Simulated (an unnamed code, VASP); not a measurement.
**Two plane-wave programs on InP**

The input POSCAR:

```
InP
1.0
    0.0000000000      2.9800342157      2.9800342157
    2.9800342157      0.0000000000      2.9800342157
    2.9800342157      2.9800342157      0.0000000000
In P
1 1
Direct
    0.0000000000      0.0000000000      0.0000000000
    0.2500000000      0.2500000000      0.2500000000
```

The input INCAR.step1:

```
PREC = Accurate ; ENCUT = 520
EDIFF = 1E-5 ; ISMEAR = 0
SIGMA = 0.02 ; LREAL = False
LASPH = True ; NELM = 60
ALGO = Normal ; ISIF = 2
LWAVE = True ; LCHARG = False
NBANDS = 16 ; GGA = PE
```

File INCAR.step2:

```
PREC = Accurate ; ENCUT = 520
EDIFF = 1E-7 ; ISMEAR = 0
SIGMA = 0.02 ; LREAL = False
LASPH = True ; NELM = 60
ALGO = Normal ; ISIF = 2
LWAVE = False ; LCHARG = False
GGA = PE ; LHFCALC = True
HFSCREEN = 0.2079 ; PRECFOCK = Normal
NBANDS = 16 ; ISTART = 1
```

The input KPOINTS:

```
regular mesh
0
Gamma
  6 6 6
```

Input for the unnamed code:

```yaml
crystal:
  lattice:
    - [0.0, 2.9800342177, 2.9800342177]
    - [2.9800342177, 0.0, 2.9800342177]
    - [2.9800342177, 2.9800342177, 0.0]
  atoms:
    - { symbol: In, position: [0.0, 0.0, 0.0] }
    - { symbol: P, position: [0.25, 0.25, 0.25] }
basis:
  ecutwfc: 420
kpoints:
  mp_grid: { grid: [6, 6, 6] }
  band_path:
    path:
      - [[0.0, 0.0, 0.0], [-0.5, -0.5, 0.0], [-0.375, -0.375, 0.25]]
      - [[-0.375, 0.0, 0.375], [0.0, 0.0, 0.0], [0.0, 0.0, 0.5], [-0.5, -0.25, 0.25], [-0.5, -0.5, 0.0]]
    npoints: 4
hamiltonian:
  xc: hse06
scf:
  occupations: { method: gaussian, width: 0.02 }
output:
  forces: true
  stress: true
  eigenvalues: true
  populations: true
  dos: { projected: true, de: 0.02 }
  bader: false
  write_density: true
  write_potential: true
  elf: true
  volumetric_format: npy
```

Alike in both runs: task single point; functional HSE06; k mesh 6 × 6 × 6; occupations gaussian, width 0.02 eV; no spin polarisation.

```csv
,VASP,unnamed code
version,VASP 6.6.1,unnamed code
potentials or method,"VASP PAW PBE potentials, release 64 (In_d, P)","scalar-relativistic, plane waves, PAW"
plane-wave cutoff (eV),520,420
valence electrons in the cell,18,18
```

The unnamed code gave:

| Item | Value |
| --- | --- |
| gap on the k mesh at the Fermi level (eV) | 1.19 |
| least direct gap on the mesh (eV) | 1.19 |
| pressure (GPa) | -1.9 |

Question: Estimate VASP's values.

Answer: gap on the k mesh at the Fermi level (eV): 1.19; least direct gap on the mesh (eV): 1.19; pressure (GPa): -2.0.

The unnamed code's warnings: stress exchange threshold loose, stress scf threshold loose.

Cost of the runs:

|  | unnamed code | VASP |
| --- | --- | --- |
| wall time | 269 s | not given |
| run on | 2 threads | 1 core |
| processor | Intel Xeon Platinum 8375C (Ice Lake) | Intel Xeon Platinum 8488C (Sapphire Rapids) |
| launch command | `dft run input.yaml --threads 2 --pin off --max-ram 5120MiB --backend cpu --events-out ev --progress --plain --runs-dir out` | `mpirun -np 1 vasp_std > vasp.out` |

Each run was timed once on a host shared with other jobs, which can slow it. A run may also have computed things that aren't shown. The unnamed code was a development build.
